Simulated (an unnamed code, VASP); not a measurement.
**MgAl2C2 in VASP and in the unnamed code**

Contents of INCAR:

```
PREC = Accurate
ENCUT = 600
EDIFF = 1E-6
ISMEAR = 1
SIGMA = 0.01
LREAL = False
LASPH = True
NELM = 120
ALGO = Normal
ISIF = 2
LWAVE = False
LCHARG = False
GGA = CA
NBANDS = 16
GGA_COMPAT = False
```

File KPOINTS:

```
regular mesh
0
Gamma
  4 4 2
```

Contents of POSCAR:

```
MgAl2C2
1.0
    3.3770000000      0.0000000000      0.0000000000
   -1.6885000000      2.9245677900      0.0000000000
    0.0000000000      0.0000000000      5.8170000000
Mg Al C
1 2 2
Direct
   -0.0018275814     -0.0026788089     -0.0039812504
    0.3291275667      0.6704719577      0.3351610012
    0.6711184761      0.3306772342      0.6669856384
    0.3402973592      0.6656698676      0.7168608669
    0.6628482308      0.3371694338      0.2863728574
```

Input for the unnamed code:

```yaml
crystal:
  lattice:
    - [3.377, 0.0, 0.0]
    - [-1.6885, 2.92456779, 0.0]
    - [0.0, 0.0, 5.817]
  atoms:
    - { symbol: Mg, position: [-0.0018275813521237156, -0.0026788089059010265, -0.003981250430550187] }
    - { symbol: Al, position: [0.3291275666674425, 0.6704719576605247, 0.3351610011696227] }
    - { symbol: Al, position: [0.6711184761425736, 0.3306772342498704, 0.6669856384322611] }
    - { symbol: C, position: [0.3402973591838427, 0.6656698676135849, 0.7168608669446447] }
    - { symbol: C, position: [0.662848230802076, 0.33716943380016096, 0.28637285739349916] }
kpoints:
  mp_grid:
    grid: [4, 4, 2]
hamiltonian:
  xc: lda
scf:
  convergence:
    dr2_threshold: 1.0e-07
  occupations:
    method: methfessel_paxton
    width: 0.01
output:
  forces: true
```

Alike in both runs: task single point; functional LDA; k mesh 4 × 4 × 2; occupations methfessel-paxton of order 1, width 0.01 eV; no spin polarisation.

|  | VASP | unnamed code |
| --- | --- | --- |
| version | VASP 6.6.1 | unnamed code |
| potentials or method | VASP PAW LDA potentials, release 64 (Mg, Al, C), cutoff 600 eV | plane waves, PAW |
| valence electrons in the cell | 16 | 24 |

```csv
,VASP,unnamed code,unnamed code less VASP
rms of the force components (eV/Å),0.771,0.765,-0.0056
```

LDA's correlation is that of Perdew and Zunger in VASP and of Perdew and Wang (1992) in the unnamed code. Atom by atom the forces differ by 0.009 eV/Å (rms over components). VASP's potentials hold 16 valence electrons a cell and the unnamed code's 24, so a difference there can come from the potentials and not from the codes.

The k mesh is coarse, so the values compare programs but aren't converged.
